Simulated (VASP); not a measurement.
Here is a VASP 6.6.1 calculation.

Contents of INCAR:

```
SYSTEM = Cr
PREC = Accurate
ENCUT = 600
EDIFF = 1E-6
ISMEAR = 0
SIGMA = 0.1
LREAL = .FALSE.
LASPH = .TRUE.
NELM = 80
ALGO = Fast
ISIF = 4
LWAVE = .FALSE.
LCHARG = .FALSE.
GGA = PS
IBRION = 2
NSW = 50
EDIFFG = -0.01
```

KPOINTS

```
regular mesh
0
G
  18 18 10
  0 0 0
```

The input POSCAR:

```
Cr
1.0
    2.3589295900      0.0000000000      0.0000000000
   -1.1794647950      2.0428929507      0.0000000000
    0.0000000000      0.0000000000      4.1937781084
Cr
2
Direct
    0.3333333333      0.6666666667      0.2500000000
    0.6666666667      0.3333333333      0.7500000000
```

Potentials or basis: VASP PAW PBE potentials, release 64 (Cr_pv).

Command:

```sh
$ cat potpaw_PBE.64/Cr_pv/POTCAR > POTCAR
$ mpirun -np 1 vasp_std > vasp.out
```

Q: What does it give for the band gap on the k mesh?

A: Zero (bands 12 and 13 overlap by 1.60 eV).

Step by step:
```csv
step,energy change (eV),largest force (eV/Å),pressure (GPa),volume (Å³)
1,0.0000,0.0000,42.37,20.21
2,-0.0001,0.0000,42.26,20.21
3,-0.0001,0.0000,42.23,20.21
```

Caveat: the PAW data sets were made with another functional, which shifts forces and pressure a little; the run has no spin polarisation. Spin polarisation is off, so any magnetic state and its effect on volume and gap are missing.

Time and hardware: the PBEsol cell relaxation behind this (2 atoms in its input) took 2.6 min (wall time) on one MPI rank of Intel Xeon Platinum 8488C (Sapphire Rapids). The host was shared with other jobs, which can slow a run.
